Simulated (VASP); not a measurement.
The system is AlAs.

```
CELL_PARAMETERS angstrom
0.00000 2.83040 2.83040
2.83040 0.00000 2.83040
2.83040 2.83040 0.00000
ATOMIC_POSITIONS crystal
Al 0.00000 0.00000 0.00000
As 0.25000 0.25000 0.25000
```

| Item | Value |
| --- | --- |
| Program | VASP 6.6.1 |
| Task | relaxation of cell and atoms |
| Functional | PBE |
| Potentials or basis | VASP PAW PBE potentials, release 64 (Al, As) |
| Cutoff | 500 eV |
| k mesh | 8 × 8 × 8 |
| Occupations | gaussian, width 0.02 eV |
| Spin | no spin polarisation |

At the start: pressure 2.8 GPa; volume 22.67 Å³/atom.

Where does the relaxation end?

Over 3 steps the energy falls by 7.3 meV/atom and the volume is 23.55 Å³/atom (+3.9 %); space group F-43m (No. 216, to 0.1 Å) before and after.

Step by step:
```
step  energy change (eV)  largest force (eV/Å)  pressure (GPa)  volume (Å³)
   1              0.0000                0.0000            2.77        45.35
   2             -0.0113                0.0000           -1.18        47.97
   3             -0.0146                0.0000            0.01        47.10
```

Final structure:
```cif
data_structure
_symmetry_space_group_name_H-M 'P 1'
_symmetry_Int_Tables_number 1
_cell_length_a 4.0535
_cell_length_b 4.0535
_cell_length_c 4.0535
_cell_angle_alpha 60.000
_cell_angle_beta 60.000
_cell_angle_gamma 60.000
_cell_volume 47.10
loop_
_atom_site_label
_atom_site_type_symbol
_atom_site_fract_x
_atom_site_fract_y
_atom_site_fract_z
_atom_site_occupancy
Al1 Al 0.00000 0.00000 0.00000 1
As1 As 0.25000 0.25000 0.25000 1
```

Run time: the PBE cell relaxation behind this (2 atoms in its input) took 24 s of wall time on one MPI rank of Intel Xeon 8259CL. Launch command: `mpirun -np 1 vasp_std > vasp.out`. The host was shared with other jobs.
